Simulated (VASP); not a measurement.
# ReB (P4/mmm) in VASP: single point with PBE

Aim: the single point of ReB with PBE.

Program: VASP 6.6.1. These are calculated values, not measurements. Logs are shortened: lines on timing, memory, paths and dates and some standing lists are left out, and cuts for length are marked.

## (1) The cell of the first run

Symmetry: P4/mmm, No. 123, tetragonal system. The conventional cell has a = 2.756 Å, b = 2.756 Å, c = 2.733 Å, α = 90.00°, β = 90.00°, γ = 90.00°. Within 3.1 Å of Re (site symmetry 4/mmm) lie 8 B at 2.38 Å and 6 Re at 2.73 to 2.76 Å. B (site symmetry 4/mmm) has 8 Re at 2.38 Å and 6 B at 2.73 to 2.76 Å within 3.1 Å.

The cell was generated, and may not be a known phase.

## (2) Single point, PBE

The input, INCAR:

```
ALGO = Normal
EDIFF = 1E-6
ENCUT = 600
GGA = PE
GGA_COMPAT = False
ISIF = 2
ISMEAR = 0
LASPH = True
LCHARG = False
LREAL = False
LWAVE = False
NBANDS = 12
NELM = 120
PREC = Accurate
SIGMA = 0.1
```

The input, KPOINTS:

```
k-points
0
Gamma
  6 6 8
```

The input, POSCAR:

```
ReB
1.0
    2.7555510373      0.0000000000      0.0000000000
    0.0000000000      2.7555510373      0.0000000000
    0.0000000000      0.0000000000      2.7328728035
Re B
1 1
Direct
    0.5000000000      0.5000000000      0.0000000000
    0.0000000000      0.0000000000      0.5000000000
```

Potentials or basis: VASP PAW PBE potentials, release 64 (Re, B).

Launch:

```sh
$ cat potpaw_PBE.64/Re/POTCAR potpaw_PBE.64/B/POTCAR > POTCAR
$ mpirun -np 1 vasp_std > vasp.out
```

OUTCAR:

```text
EDIFF = 1E-6
   ENCUT = 600
   GGA = PE
   ISIF = 2
   ISMEAR = 0
   LASPH = True
   LREAL = False
   NELM = 120
   PREC = Accurate

 ion  position               nearest neighbor table
   1  0.500  0.500  0.000-   2 2.38   2 2.38   2 2.38   2 2.38   2 2.38   2 2.38   2 2.38   2 2.38

   2  0.000  0.000  0.500-   1 2.38   1 2.38   1 2.38   1 2.38   1 2.38   1 2.38   1 2.38   1 2.38

  LATTYP: Found a simple tetragonal cell.
 ALAT       =     2.7555510373
 C/A-ratio  =     0.9917699823

  Lattice vectors:

 A1 = (   2.7555510373,   0.0000000000,   0.0000000000)
 A2 = (   0.0000000000,   2.7555510373,   0.0000000000)
 A3 = (   0.0000000000,   0.0000000000,   2.7328728035)

Analysis of symmetry for initial positions (statically):
=====================================================================
 Subroutine PRICEL returns:
 Original cell was already a primitive cell.

 Routine SETGRP: Setting up the symmetry group for a
 simple tetragonal supercell.

 Subroutine GETGRP returns: Found 16 space group operations
 (whereof 16 operations were pure point group operations)
 out of a pool of 16 trial point group operations.

The static configuration has the point symmetry D_4h.

Analysis of symmetry for dynamics (positions and initial velocities):
=====================================================================
 Subroutine PRICEL returns:
 Original cell was already a primitive cell.

 Routine SETGRP: Setting up the symmetry group for a
 simple tetragonal supercell.

 Subroutine GETGRP returns: Found 16 space group operations
 (whereof 16 operations were pure point group operations)
 out of a pool of 16 trial point group operations.

The dynamic configuration has the point symmetry D_4h.

 Subroutine INISYM returns: Found 16 space group operations
 (whereof 16 operations are pure point group operations),
 and found     1 'primitive' translations

----------------------------------------------------------------------------------------

                                     Primitive cell

  volume of cell :      20.7509

  direct lattice vectors                    reciprocal lattice vectors
     2.755551037  0.000000000  0.000000000     0.362903821  0.000000000  0.000000000
     0.000000000  2.755551037  0.000000000     0.000000000  0.362903821  0.000000000
     0.000000000  0.000000000  2.732872803     0.000000000  0.000000000  0.365915310

  length of vectors
     2.755551037  2.755551037  2.732872803     0.362903821  0.362903821  0.365915310

  position of ions in fractional coordinates (direct lattice)
     0.500000000  0.500000000  0.000000000
     0.000000000  0.000000000  0.500000000

  ion indices of the primitive-cell ions
   primitive index   ion index
                 1           1
                 2           2

----------------------------------------------------------------------------------------

 KPOINTS: k-points

Automatic generation of k-mesh.
 Grid dimensions read from file:
 generate k-points for:    6    6    8

 Generating k-lattice:

  Cartesian coordinates                     Fractional coordinates (reciprocal lattice)
     0.060483970  0.000000000  0.000000000     0.166666667  0.000000000  0.000000000
     0.000000000  0.060483970  0.000000000     0.000000000  0.166666667  0.000000000
     0.000000000  0.000000000  0.045739414     0.000000000  0.000000000  0.125000000

  Length of vectors
     0.060483970  0.060483970  0.045739414

  Shift w.r.t. Gamma in fractional coordinates (k-lattice)
     0.000000000  0.000000000  0.000000000

 Subroutine IBZKPT returns following result:
 ===========================================

 Found     50 irreducible k-points:

 Following reciprocal coordinates:
            Coordinates               Weight
  0.000000  0.000000  0.000000      1.000000
  0.166667  0.000000  0.000000      4.000000
  0.333333  0.000000  0.000000      4.000000
  0.500000  0.000000  0.000000      2.000000
  0.166667  0.166667  0.000000      4.000000
  0.333333  0.166667  0.000000      8.000000
[... 16 lines left out ...]
  0.333333  0.000000  0.250000      8.000000
  0.500000  0.000000  0.250000      4.000000
 [... further k-points ...]
   k-points           NKPTS =     50   k-points in BZ     NKDIM =     50   number of bands    NBANDS=     12
   number of dos      NEDOS =    301   number of ions     NIONS =      2
   total plane-waves  NPLWV =  13824
   dimension x,y,z NGX =    24 NGY =   24 NGZ =   24
   dimension x,y,z NGXF=    48 NGYF=   48 NGZF=   48
   ions per type =               1   1
   NGX,Y,Z   is equivalent  to a cutoff of  14.48, 14.48, 14.60 a.u.
   NGXF,Y,Z  is equivalent  to a cutoff of  28.96, 28.96, 29.20 a.u.
 SYSTEM =  unknown system
   PREC   = accura    normal or accurate (medium, high low for compatibility)
   ISTART =      0    job   : 0-new  1-cont  2-samecut
   ICHARG =      2    charge: 1-file 2-atom 10-const
   ISPIN  =      1    spin polarized calculation?
   LNONCOLLINEAR =      F non collinear calculations
   LSORBIT =      F    spin-orbit coupling
   LASPH  =      T    aspherical Exc in radial PAW
   ENCUT  =  600.0 eV  44.10 Ry    6.64 a.u.   5.50  5.50  5.46*2*pi/ulx,y,z
   NELM   =    120;   NELMIN=  2; NELMDL= -5     # of ELM steps
   EDIFF  = 0.1E-05   stopping-criterion for ELM
   LREAL  =      F    real-space projection
   EDIFFG = 0.1E-04   stopping-criterion for IOM
   NSW    =      0    number of steps for IOM
   IBRION =     -1    ionic relax: 0-MD 1-quasi-New 2-CG
   NFREE  =      0    steps in history (QN), initial steepest desc. (CG)
   ISIF   =      2    stress and relaxation
   ISYM   =      2    0-nonsym 1-usesym 2-fastsym
   POTIM  = 0.5000    time-step for ionic-motion
   TEBEG  =    0.0;   TEEND  =   0.0 temperature during run
   PSTRESS=    0.0 pullay stress
   NELECT =      10.0000    total number of electrons
   NUPDOWN=      -1.0000    fix difference up-down
   EMIN   =  10.00;   EMAX   =-10.00  energy-range for DOS
   EFERMI =   0.00;   METHOD = LEGACY
   ISMEAR =     0;   SIGMA  =   0.10  broadening in eV -4-tet -1-fermi 0-gaus
   EFERMI_NEDOS =   21; number of points for ismear=-14 and -15
   IALGO  =     38    algorithm
   IMIX   =      4    mixing-type and parameters
     AMIX     =   0.40;   BMIX     =  1.00
     AMIX_MAG =   1.60;   BMIX_MAG =  1.00
  volume/ion in A,a.u.               =      10.38        70.02
  Fermi-wavevector in a.u.,A,eV,Ry     =   1.283501  2.425464 22.413879  1.647374
  Thomas-Fermi vector in A             =   2.415750
   LORBIT       =      0    0 simple, 1 ext, 2 COOP (PROOUT), +10 PAW based schemes
   GGA     = PE    functional components
   LHFCALC =     F    Hartree Fock is set to
   AEXX    =    0.0000 exact exchange contribution
   IVDW    =     0    specifies the selected vdW correction
   LEPSILON=     F    determine dielectric tensor
   LRPA    =     F    only Hartree local field effects (RPA)
 non-spin polarized calculation
 Gauss-broadening in eV      SIGMA  =   0.10
  energy-cutoff  :      600.00
  volume of cell :       20.75
 maximum number of plane-waves:       723
 NGX is ok and might be reduce to    24

 number of electron      10.0000000 magnetization

 Free energy of the ion-electron system (eV)
  ---------------------------------------------------
  ext. energy  EPLUGINS =         0.00000000
  ---------------------------------------------------
  free energy    TOTEN  =       -18.48316503 eV

  energy without entropy =      -18.47400557  energy(sigma->0) =      -18.47858530

 E-fermi :   8.5840     XC(G=0): -13.4876

 val. band max:        8.5506633928   @ k =   0.3333   0.3333   0.0000
 cond. band min:       8.5948970355   @ k =   0.5000   0.3333   0.0000
 fundamental gap:      0.0442336427
 Fermi energy:         8.5840040898

 k-point     1 :       0.0000    0.0000    0.0000
  band No.  band energies     occupation
      1      -4.5686      2.00000
      2       3.4179      2.00000
      3       3.4242      2.00000
      4      10.3607      0.00000
      5      10.4569      0.00000
      6      10.4569      0.00000
      7      11.0813      0.00000
      8      11.0813      0.00000
      9      11.2799      0.00000
     10      20.3333      0.00000
     11      25.6120      0.00000
     12      25.6690      0.00000

 k-point     2 :       0.1667    0.0000    0.0000
  band No.  band energies     occupation
      1      -3.9157      2.00000
      2       3.5744      2.00000
      3       3.6446      2.00000
      4       8.1838      2.00000
      5       8.3459      1.99924
      6      10.3564      0.00000
      7      10.5564      0.00000
      8      13.5199      0.00000
      9      13.6372      0.00000
     10      20.9699      0.00000
     11      22.9853      0.00000
     12      26.9623      0.00000

 k-point     3 :       0.3333    0.0000    0.0000
  band No.  band energies     occupation
      1      -2.2047      2.00000
      2       2.5971      2.00000
      3       4.1362      2.00000
      4       6.4348      2.00000
      5       6.6109      2.00000
      6      10.7627      0.00000
      7      11.0627      0.00000
      8      16.1511      0.00000
      9      16.2099      0.00000
     10      19.9151      0.00000
     11      21.4681      0.00000
     12      25.9749      0.00000
[... 286 lines left out ...]
 k-point    23 :       0.3333    0.0000    0.2500
  band No.  band energies     occupation
      1      -1.1842      2.00000
      2       2.5411      2.00000
      3       4.8073      2.00000
      4       6.0728      2.00000
      5       7.0542      2.00000
      6       8.9370      0.00000
      7      11.6123      0.00000
      8      14.7031      0.00000
      9      15.7292      0.00000
     10      18.9656      0.00000
     11      23.8006      0.00000
     12      26.2441      0.00000

 k-point    24 :       0.5000    0.0000    0.2500
  band No.  band energies     occupation
      1      -0.0421      2.00000
      2       1.4389      2.00000
      3       5.4763      2.00000
      4       5.5640      2.00000
      5       6.6395      2.00000
      6       9.1412      0.00000
      7      12.4476      0.00000
      8      15.4382      0.00000
      9      15.9114      0.00000
     10      18.0309      0.00000
     11      21.7316      0.00000
     12      24.7723      0.00000

 [... further k-points ...]

------------------------ aborting loop because EDIFF is reached ----------------------------------------

  FORCE on cell =-STRESS in cart. coord.  units (eV):
  Direction    XX          YY          ZZ          XY          YZ          ZX
  --------------------------------------------------------------------------------------
  -------------------------------------------------------------------------------------
  Total        0.1568671      0.1568671      0.1865911      0.0000000     -0.0000000      0.0000000
  in kB       12.1117292     12.1117292     14.4067203      0.0000000     -0.0000000      0.0000000
  external PRESSURE =      12.8767262 kB  Pullay stress =       0.0000000 kB

 VOLUME and BASIS-vectors are now :
 -----------------------------------------------------------------------------
  energy-cutoff  :      600.00
  volume of cell :       20.75
      direct lattice vectors                 reciprocal lattice vectors
     2.755551037  0.000000000  0.000000000     0.362903821  0.000000000  0.000000000
     0.000000000  2.755551037  0.000000000     0.000000000  0.362903821  0.000000000
     0.000000000  0.000000000  2.732872803     0.000000000  0.000000000  0.365915310

 POSITION                                       TOTAL-FORCE (eV/Angst)
 -----------------------------------------------------------------------------------
      1.37778      1.37778      0.00000         0.000000      0.000000      0.000000
      0.00000      0.00000      1.36644         0.000000      0.000000      0.000000
 -----------------------------------------------------------------------------------
    total drift:                                0.000000     -0.000000     -0.000000

  FREE ENERGIE OF THE ION-ELECTRON SYSTEM (eV)
  ---------------------------------------------------
  free  energy   TOTEN  =       -18.4831650302 eV

  energy  without entropy=      -18.4740055740  energy(sigma->0) =      -18.47858530
```

Run time: 7.8 s. Hardware: 1 thread of Intel Xeon 8481C, shared host; peak memory 0.15 GiB.

Results:

- Free energy: -18.4832 eV
- Pressure: 1.3 GPa
- Band gap on the k mesh: zero (bands 5 and 6 overlap by 5.03 eV)

Stress tensor (GPa, compression positive):
```
1.21 0.00 0.00
0.00 1.21 0.00
0.00 0.00 1.44
```

Caveat: the k points lie up to 0.38 Å⁻¹ apart, too coarse for converged energies and pressures of a metal; spin-orbit coupling is left out, which moves the levels of the heavy elements.

The gap in the log of VASP goes by the Fermi energy; the results here count the filled bands.